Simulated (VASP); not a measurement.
# Be2Ge (P3_121) in VASP: further runs

The runs below take Be2Ge through single point, relaxation of cell and atoms, with PBE.

Program: VASP 6.6.1. These are calculated values, not measurements. Logs are shortened: lines on timing, memory, paths and dates and some standing lists are left out, and cuts for length are marked.

## (1) The cell of the first run

Symmetry: P3_121, No. 152, trigonal system. The conventional cell has a = 6.013 Å, b = 6.013 Å, c = 3.853 Å, α = 90.00°, β = 90.00°, γ = 120.00°. Be (site symmetry 1) has 3 Be at 2.04 to 2.61 Å and 4 Ge at 2.24 to 2.66 Å within 2.7 Å. Ge (site symmetry 2) has 8 Be at 2.24 to 2.66 Å within 3.0 Å.

## (2) Single point, PBE

Input file INCAR:

```
SYSTEM = Be2Ge
ALGO = Fast
EDIFF = 1E-6
ENCUT = 520
GGA = PE
ISIF = 2
ISMEAR = 0
LASPH = .True.
LCHARG = .False.
LREAL = .False.
LWAVE = .False.
NBANDS = 37
NELM = 80
PREC = Accurate
SIGMA = 0.1
```

Input file KPOINTS:

```
k-points
0
Gamma
  6 6 10
  0 0 0
```

Input file POSCAR:

```
Be2Ge
1.0
    6.0127455491      0.0000000000      0.0000000000
   -3.0063727746      5.2071903920      0.0000000000
    0.0000000000      0.0000000000      3.8530825557
Be Ge
6 3
Direct
    0.2453435957      0.3331215001      0.2366080942
    0.6668784999      0.9122220956      0.5699414275
    0.0877779044      0.7546564043      0.9032747608
    0.3331215001      0.2453435957      0.7633919058
    0.9122220956      0.6668784999      0.4300585725
    0.7546564043      0.0877779044      0.0967252392
    0.3439999398      0.0000000000      0.3333333333
    0.0000000000      0.3439999398      0.6666666667
    0.6560000602      0.6560000602      0.0000000000
```

Potentials or basis: VASP PAW PBE potentials, release 64 (Be, Ge_d).

Launch:

```console
cat potpaw_PBE.64/Be/POTCAR potpaw_PBE.64/Ge_d/POTCAR > POTCAR
mpirun -np 1 vasp_std > vasp.out
```

OUTCAR:

```text
SYSTEM = Be2Ge
   EDIFF = 1E-6
   ENCUT = 520
   GGA = PE
   ISIF = 2
   ISMEAR = 0
   LASPH = .True.
   LREAL = .False.
   NELM = 80
   PREC = Accurate

 ion  position               nearest neighbor table
   1  0.245  0.333  0.237-   4 2.04   4 2.23   8 2.24   7 2.39   9 2.43
   2  0.667  0.912  0.570-   6 2.04   6 2.23   9 2.24   8 2.39   7 2.43
   3  0.088  0.755  0.903-   5 2.04   5 2.23   7 2.24   9 2.39   8 2.43
   4  0.333  0.245  0.763-   1 2.04   1 2.23   7 2.24   8 2.39   9 2.43
   5  0.912  0.667  0.430-   3 2.04   3 2.23   9 2.24   7 2.39   8 2.43
   6  0.755  0.088  0.097-   2 2.04   2 2.23   8 2.24   9 2.39   7 2.43
   7  0.344  0.000  0.333-   3 2.24   4 2.24   1 2.39   5 2.39   6 2.43   2 2.43
   8  0.000  0.344  0.667-   6 2.24   1 2.24   4 2.39   2 2.39   3 2.43   5 2.43
   9  0.656  0.656  0.000-   5 2.24   2 2.24   3 2.39   6 2.39   1 2.43   4 2.43

  LATTYP: Found a hexagonal cell.
 ALAT       =     6.0127455491
 C/A-ratio  =     0.6408191606

  Lattice vectors:

 A1 = (   6.0127455491,   0.0000000000,   0.0000000000)
 A2 = (  -3.0063727746,   5.2071903920,   0.0000000000)
 A3 = (   0.0000000000,   0.0000000000,   3.8530825557)

Analysis of symmetry for initial positions (statically):
=====================================================================
 Subroutine PRICEL returns:
 Original cell was already a primitive cell.

 Routine SETGRP: Setting up the symmetry group for a
 hexagonal supercell.

 Subroutine GETGRP returns: Found  6 space group operations
 (whereof  2 operations were pure point group operations)
 out of a pool of 24 trial point group operations.

The static configuration has the point symmetry C_2 .
 The point group associated with its full space group is D_3 .

Analysis of symmetry for dynamics (positions and initial velocities):
=====================================================================
 Subroutine PRICEL returns:
 Original cell was already a primitive cell.

 Routine SETGRP: Setting up the symmetry group for a
 hexagonal supercell.

 Subroutine GETGRP returns: Found  6 space group operations
 (whereof  2 operations were pure point group operations)
 out of a pool of 24 trial point group operations.

The dynamic configuration has the point symmetry C_2 .
 The point group associated with its full space group is D_3 .

 Subroutine INISYM returns: Found  6 space group operations
 (whereof  2 operations are pure point group operations),
 and found     1 'primitive' translations
[... 116 lines left out ...]
   ISYM   =      2    0-nonsym 1-usesym 2-fastsym
   POTIM  = 0.5000    time-step for ionic-motion
   TEBEG  =    0.0;   TEEND  =   0.0 temperature during run
   PSTRESS=    0.0 pullay stress
   NELECT =      54.0000    total number of electrons
   NUPDOWN=      -1.0000    fix difference up-down
   EMIN   =  10.00;   EMAX   =-10.00  energy-range for DOS
   EFERMI =   0.00;   METHOD = LEGACY
   ISMEAR =     0;   SIGMA  =   0.10  broadening in eV -4-tet -1-fermi 0-gaus
   EFERMI_NEDOS =   21; number of points for ismear=-14 and -15
   IALGO  =     68    algorithm
   IMIX   =      4    mixing-type and parameters
     AMIX     =   0.40;   BMIX     =  1.00
     AMIX_MAG =   1.60;   BMIX_MAG =  1.00
  volume/ion in A,a.u.               =      13.40        90.46
  Fermi-wavevector in a.u.,A,eV,Ry     =   1.252308  2.366519 21.337687  1.568276
  Thomas-Fermi vector in A             =   2.386215
   LORBIT       =      0    0 simple, 1 ext, 2 COOP (PROOUT), +10 PAW based schemes
   GGA     = PE    functional components
   LHFCALC =     F    Hartree Fock is set to
   AEXX    =    0.0000 exact exchange contribution
   IVDW    =     0    specifies the selected vdW correction
   LEPSILON=     F    determine dielectric tensor
   LRPA    =     F    only Hartree local field effects (RPA)
 non-spin polarized calculation
 RMM-DIIS sequential band-by-band and
 Gauss-broadening in eV      SIGMA  =   0.10
  energy-cutoff  :      520.00
  volume of cell :      120.64
 maximum number of plane-waves:      3284
 NGX is ok and might be reduce to    48

 number of electron      54.0000029 magnetization

 Free energy of the ion-electron system (eV)
  ---------------------------------------------------
  ext. energy  EPLUGINS =         0.00000000
  ---------------------------------------------------
  free energy    TOTEN  =       -32.57805098 eV

  energy without entropy =      -32.56666452  energy(sigma->0) =      -32.57235775

 E-fermi :   5.1327     XC(G=0): -10.2368

 val. band max:        5.1158397160   @ k =   0.1667   0.1667   0.4000
 cond. band min:       5.1644441277   @ k =   0.0000   0.1667   0.1000
 fundamental gap:      0.0486044117
 Fermi energy:         5.1326859204

 k-point     1 :       0.0000    0.0000    0.0000
  band No.  band energies     occupation
      1     -18.8979      2.00000
      2     -18.8979      2.00000
      3     -18.8923      2.00000
      4     -18.8922      2.00000
      5     -18.8917      2.00000
      6     -18.8917      2.00000
[... 949 lines left out ...]
     36      10.3474      0.00000
     37      11.0266      0.00000

 [... further k-points ...]

------------------------ aborting loop because EDIFF is reached ----------------------------------------

  FORCE on cell =-STRESS in cart. coord.  units (eV):
  Direction    XX          YY          ZZ          XY          YZ          ZX
  --------------------------------------------------------------------------------------
  -------------------------------------------------------------------------------------
  Total       -0.0403132     -0.0403132     -0.0189065      0.0000000     -0.0000000     -0.0000000
  in kB       -0.5353932     -0.5353932     -0.2510939      0.0000000     -0.0000000     -0.0000000
  external PRESSURE =      -0.4406268 kB  Pullay stress =       0.0000000 kB

 VOLUME and BASIS-vectors are now :
 -----------------------------------------------------------------------------
  energy-cutoff  :      520.00
  volume of cell :      120.64
      direct lattice vectors                 reciprocal lattice vectors
     6.012745549  0.000000000  0.000000000     0.166313374  0.096021071  0.000000000
    -3.006372775  5.207190392  0.000000000     0.000000000  0.192042143  0.000000000
     0.000000000  0.000000000  3.853082556     0.000000000  0.000000000  0.259532461

 POSITION                                       TOTAL-FORCE (eV/Angst)
 -----------------------------------------------------------------------------------
      0.47370      1.73463      0.91167        -0.004446      0.002444      0.001788
      1.26729      4.75011      2.19603         0.000106     -0.005073      0.001788
     -1.74099      3.92964      3.48039         0.004340      0.002629      0.001788
      1.26538      1.27755      2.94141         0.004340     -0.002629     -0.001788
      3.48007      3.47256      1.65705        -0.004446     -0.002444     -0.001788
      4.27366      0.45708      0.37269         0.000106      0.005073     -0.001788
      2.06838      0.00000      1.28436         0.000213     -0.000000     -0.000000
     -1.03419      1.79127      2.56872        -0.000106      0.000184     -0.000000
      1.97218      3.41592      0.00000        -0.000106     -0.000184     -0.000000
 -----------------------------------------------------------------------------------
    total drift:                               -0.000003     -0.000004     -0.000001

  FREE ENERGIE OF THE ION-ELECTRON SYSTEM (eV)
  ---------------------------------------------------
  free  energy   TOTEN  =       -32.5780509789 eV

  energy  without entropy=      -32.5666645225  energy(sigma->0) =      -32.57235775
```

OSZICAR:

```text
N       E                     dE             d eps       ncg     rms          rms(c)
DAV:   1     0.475663520249E+03    0.47566E+03   -0.25116E+04  4817   0.319E+03
DAV:   2     0.541782872709E+02   -0.42149E+03   -0.40512E+03  3996   0.813E+02
DAV:   3    -0.288598810715E+02   -0.83038E+02   -0.81597E+02  4544   0.190E+02
DAV:   4    -0.334583571971E+02   -0.45985E+01   -0.45732E+01  5003   0.498E+01
DAV:   5    -0.335486270479E+02   -0.90270E-01   -0.90235E-01  4842   0.840E+00    0.550E+00
RMM:   6    -0.327639673638E+02    0.78466E+00   -0.72818E-01  5230   0.471E+00    0.303E+00
RMM:   7    -0.325873049832E+02    0.17666E+00   -0.50601E-01  5378   0.265E+00    0.804E-01
RMM:   8    -0.325775850023E+02    0.97200E-02   -0.68110E-02  5507   0.196E+00    0.167E-01
RMM:   9    -0.325780237738E+02   -0.43877E-03   -0.17640E-02  5671   0.864E-01    0.142E-01
RMM:  10    -0.325779346168E+02    0.89157E-04   -0.35581E-03  5637   0.412E-01    0.560E-02
RMM:  11    -0.325780469892E+02   -0.11237E-03   -0.10169E-03  6376   0.192E-01    0.166E-02
RMM:  12    -0.325780469258E+02    0.63400E-07   -0.14590E-04  5792   0.660E-02    0.152E-02
RMM:  13    -0.325780501850E+02   -0.32592E-05   -0.30516E-05  5543   0.280E-02    0.841E-03
RMM:  14    -0.325780509789E+02   -0.79393E-06   -0.42170E-06  4542   0.127E-02
   1 F= -.32578051E+02 E0= -.32572358E+02  d E =-.113865E-01
```

Run time: 3.7 min. Hardware: 1 thread of AMD EPYC 9R45 (Zen 5), shared host; peak memory 0.32 GiB.

Results:

* Free energy: -32.5781 eV
* Pressure: 0.0 GPa
* Largest force: 0.005 eV/Å
* Band gap on the k mesh: zero (bands 27 and 28 overlap by 2.12 eV)

Forces on the atoms (eV/Å):
```
Be  -0.004  0.002  0.002
Be   0.000 -0.005  0.002
Be   0.004  0.003  0.002
Be   0.004 -0.003 -0.002
Be  -0.004 -0.002 -0.002
Be   0.000  0.005 -0.002
Ge   0.000  0.000  0.000
Ge   0.000  0.000  0.000
Ge   0.000  0.000  0.000
```

## (3) Single point, PBE

This run uses another cell than the first one, of 13.67 Å³/atom.

Input file INCAR:

```
SYSTEM = Be2Ge
PREC = Accurate
ENCUT = 520
EDIFF = 1E-6
ISMEAR = 0
SIGMA = 0.1
LREAL = .False.
LASPH = .True.
NELM = 60
ALGO = Fast
ISIF = 2
LWAVE = .False.
LCHARG = .False.
GGA = PE
NBANDS = 37
```

Input file KPOINTS:

```
regular mesh
0
Gamma
  6 6 4
  0 0 0
```

Input file POSCAR:

```
Be2Ge
1.0
    5.0548836055      0.0000000000      0.0000000000
   -2.5274418028      4.3776576155      0.0000000000
    0.0000000000      0.0000000000      5.5610935582
Be Ge
6 3
Direct
    0.4150000000      0.2720000000      0.2130000000
    0.7280000000      0.1430000000      0.5463333333
    0.8570000000      0.5850000000      0.8796666667
    0.2720000000      0.4150000000      0.7870000000
    0.1430000000      0.7280000000      0.4536666667
    0.5850000000      0.8570000000      0.1203333333
    0.4650000000      0.0000000000      0.3333333333
    0.0000000000      0.4650000000      0.6666666667
    0.5350000000      0.5350000000      0.0000000000
```

Potentials or basis: VASP PAW PBE potentials, release 64 (Be, Ge_d).

Launch:

```console
cat potpaw_PBE.64/Be/POTCAR potpaw_PBE.64/Ge_d/POTCAR > POTCAR
mpirun -np 1 vasp_std > vasp.out
```

It took 1.8 min on 1 thread of Intel Xeon 6975P-C (Granite Rapids), shared host; peak memory 0.27 GiB.

It converged, with:

```yaml
Free_energy: -2.2568 eV
Pressure: 94.8 GPa
Largest_force: 5.464 eV/Å
Band_gap_on_the_k_mesh: zero (bands 27 and 28 overlap by 0.60 eV)
```

Forces in eV/Å, atoms in the order of the input:
```
Be  -4.664  0.161  2.842
Be   2.193 -4.120  2.842
Be   2.471  3.959  2.842
Be   2.471 -3.959 -2.842
Be  -4.664 -0.161 -2.842
Be   2.193  4.120 -2.842
Ge  -1.033  0.000  0.000
Ge   0.517 -0.895  0.000
Ge   0.517  0.895  0.000
```

Stress tensor (GPa, compression positive):
```
94.19  0.00  0.00
 0.00 94.19  0.00
 0.00  0.00 96.01
```

Levels at points of the mesh, in eV from the Fermi level:
| k point | band 23 | band 24 | band 25 | band 26 | band 27 | band 28 | band 29 | band 30 | band 31 | band 32 |
| --- | --- | --- | --- | --- | --- | --- | --- | --- | --- | --- |
| (0.00, 0.00, 0.00) | -3.07 | -2.51 | -2.10 | -1.68 | -1.68 | -0.39 | 1.35 | 1.35 | 2.75 | 3.09 |
| (0.50, 0.00, 0.00) | -3.41 | -2.91 | -2.73 | -1.46 | -0.18 | 1.16 | 1.95 | 2.85 | 2.97 | 3.32 |
| (0.00, 0.00, 0.50) | -3.47 | -2.96 | -2.64 | -2.64 | -0.63 | 0.43 | 0.43 | 1.12 | 3.92 | 4.32 |
| (0.50, 0.00, 0.50) | -3.71 | -2.04 | -1.52 | -1.42 | -0.88 | 1.87 | 2.26 | 3.08 | 3.45 | 3.60 |

Caveat: the cell stands under pressure; forces of over 1 eV/Å act on the atoms, so gaps and moduli don't describe the material at rest.

## (4) Single point, PBE

This run uses another cell than the first one, of 13.37 Å³/atom.

Input file INCAR:

```
  PREC = Accurate
  ENCUT = 520
  EDIFF = 1E-7
  ISMEAR = 0
  SIGMA = 0.1
  LREAL = False
  LASPH = True
  NELM = 60
  ALGO = Fast
  ISIF = 2
  LWAVE = False
  LCHARG = True
  GGA = PE
  LELF = True
  LVHAR = True
  NBANDS = 37
```

Input file KPOINTS:

```
Automatic mesh
0
Gamma
  6 6 4
```

Input file POSCAR:

```
Be2Ge
1.0
    6.0019945334      0.0000000000      0.0000000000
   -3.0009972667      5.1978797393      0.0000000000
    0.0000000000      0.0000000000      3.8571079686
Be Ge
6 3
Direct
    0.2511052841      0.3336666155      0.2391307362
    0.6663333845     -0.0825613314      0.5724640696
    1.0825613314      0.7488947159      0.9057974029
    0.3336666155      0.2511052841      0.7608692638
   -0.0825613314      0.6663333845      0.4275359304
    0.7488947159      1.0825613314      0.0942025971
    0.3436206349      0.0000000000      0.3333333333
    0.0000000000      0.3436206349      0.6666666667
    0.6563793651      0.6563793651      0.0000000000
```

Launch:

```console
cat potpaw_PBE.64/Be/POTCAR potpaw_PBE.64/Ge_d/POTCAR > POTCAR
mpirun -np 1 vasp_std > vasp.out
```

Run time: 2 min. Hardware: 1 thread of Intel Xeon 6975P-C (Granite Rapids), shared host; peak memory 0.28 GiB.

Results (log left out):

```yaml
Free_energy: -32.5152 eV
Pressure: 0.3 GPa
Largest_force: 0.023 eV/Å
Band_gap_on_the_k_mesh: zero (bands 27 and 28 overlap by 1.69 eV)
```

Forces in eV/Å, atoms in the order of the input:
```
Be  -0.019  0.013  0.003
Be  -0.001 -0.023  0.003
Be   0.021  0.010  0.003
Be   0.021 -0.010 -0.003
Be  -0.019 -0.013 -0.003
Be  -0.001  0.023 -0.003
Ge   0.005  0.000  0.000
Ge  -0.003  0.005  0.000
Ge  -0.003 -0.005  0.000
```

Stress tensor (GPa, compression positive):
```
0.23 0.00 0.00
0.00 0.23 0.00
0.00 0.00 0.37
```

Levels at points of the mesh, in eV from the Fermi level:
```tsv
k point	band 25	band 26	band 27	band 28	band 29	band 30
(0.00, 0.00, 0.00)	0.18	0.89	1.01	1.01	2.57	2.57
(0.50, 0.00, 0.00)	-1.27	-0.61	-0.44	0.08	1.92	2.22
(0.00, 0.00, 0.50)	-3.63	-2.28	-2.28	-0.68	-0.68	4.10
(0.50, 0.00, 0.50)	-1.54	-1.30	-0.56	1.21	1.27	1.75
```

Caveat: the k points lie up to 0.41 Å⁻¹ apart, too coarse for converged energies and pressures of a metal.

## (5) Single point, PBE

Input file INCAR:

```
SYSTEM = Be2Ge
ALGO = Fast
EDIFF = 1E-6
ENCUT = 520
GGA = PE
ISIF = 2
ISMEAR = 0
LASPH = .True.
LCHARG = .False.
LREAL = .False.
LWAVE = .False.
NBANDS = 37
NELM = 80
PREC = Accurate
SIGMA = 0.1
```

Input file KPOINTS:

```
k-points
0
Gamma
  6 6 10
  0 0 0
```

Input file POSCAR:

```
Be2Ge
1.0
    6.0127455491      0.0000000000      0.0000000000
   -3.0063727746      5.2071903920      0.0000000000
    0.0000000000      0.0000000000      3.8530825557
Be Ge
6 3
Direct
    0.2453435957      0.3331215001      0.2366080942
    0.6668784999      0.9122220956      0.5699414275
    0.0877779044      0.7546564043      0.9032747608
    0.3331215001      0.2453435957      0.7633919058
    0.9122220956      0.6668784999      0.4300585725
    0.7546564043      0.0877779044      0.0967252392
    0.3439999398      0.0000000000      0.3333333333
    0.0000000000      0.3439999398      0.6666666667
    0.6560000602      0.6560000602      0.0000000000
```

Launch:

```console
cat potpaw_PBE.64/Be/POTCAR potpaw_PBE.64/Ge_d/POTCAR > POTCAR
mpirun -np 1 vasp_std > vasp.out
```

It took 3.8 min on 1 thread of Intel Xeon 6975P-C (Granite Rapids), shared host; peak memory 0.36 GiB.

The run converged. Its results:

| Quantity | Value |
| --- | --- |
| Free energy | -32.5781 eV |
| Pressure | 0.0 GPa |
| Largest force | 0.005 eV/Å |
| Band gap on the k mesh | zero (bands 27 and 28 overlap by 2.12 eV) |

Forces on the atoms (eV/Å):
```
Be  -0.004  0.002  0.002
Be   0.000 -0.005  0.002
Be   0.004  0.003  0.002
Be   0.004 -0.003 -0.002
Be  -0.004 -0.002 -0.002
Be   0.000  0.005 -0.002
Ge   0.000  0.000  0.000
Ge   0.000  0.000  0.000
Ge   0.000  0.000  0.000
```

Levels at points of the mesh, in eV from the Fermi level:
```csv
k point,band 23,band 24,band 25,band 26,band 27,band 28,band 29,band 30,band 31,band 32
"(0.00, 0.00, 0.00)",-2.31,-2.31,0.27,0.86,1.11,1.11,2.57,2.57,2.91,3.93
"(0.50, 0.00, 0.00)",-2.22,-1.46,-1.26,-0.56,-0.34,0.05,1.87,2.17,2.52,2.71
"(0.00, 0.00, 0.50)",-3.94,-3.82,-3.56,-2.26,-2.26,-0.65,-0.65,4.09,4.09,5.25
"(0.50, 0.00, 0.50)",-4.21,-1.93,-1.52,-1.27,-0.53,1.22,1.26,1.79,2.21,2.99
```

[end of part 1 of 2]

The gap in the log of VASP goes by the Fermi energy; the results here count the filled bands.